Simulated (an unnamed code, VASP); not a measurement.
One calculation of SiS2, two programs

```
Si S
1.0
    -2.76797    4.88104    2.77145
     2.76797   -4.88104    2.77145
     2.76797    4.88104   -2.77145
Si S
2 4
Cartesian
  0.0000 0.0000 4.1572
  0.0000 0.0000 1.3857
  1.6018 3.7358 2.7715
  1.1662 1.1452 0.0000
  1.1662 -1.1452 2.7715
  1.6018 6.0263 0.0000
```

Alike in both runs: task single point; functional PBE-based screened hybrid with a share of 0.15 of exact exchange and HFSCREEN = 0.5; k mesh 4 × 4 × 4; occupations gaussian, width 0.05 eV; no spin polarisation.

|  | VASP | unnamed code |
| --- | --- | --- |
| version | VASP 6.6.1 | unnamed code |
| potentials or method | VASP PAW PBE potentials, release 64 (Si, S) | scalar-relativistic, plane waves, PAW |
| plane-wave cutoff (eV) | 400 | 420 |
| valence electrons in the cell | 32 | 32 |

```csv
,VASP,unnamed code,unnamed code less VASP
gap on the k mesh at the Fermi level (eV),3.10,3.10,-0.003
least direct gap on the mesh (eV),3.38,3.38,-0.003
pressure (GPa),0.3,0.6,+0.29
"traceless stress, the component that is largest in VASP (GPa)",-0.09,-0.03,+0.053
rms of the force components (eV/Å),0.120,0.093,-0.0276
```

VASP's potentials were made for PBE, not for PBE-based screened hybrid. Atom by atom the forces differ by 0.028 eV/Å (rms over components). The unnamed code's warnings: stress exchange threshold loose, stress scf threshold loose.

Time and hardware:

- unnamed code: 37 s of wall time on 4 threads of an Arm Neoverse V1, started by `dft run input.yaml --threads 4 --pin off --max-ram 8192MiB --backend cpu --events-out ev --progress --plain --runs-dir out`.

Each time is that of a single run on a host shared with other jobs, which can slow it. A time includes anything else that the run computed. The unnamed code was a development build. These times show the scale of the cost.
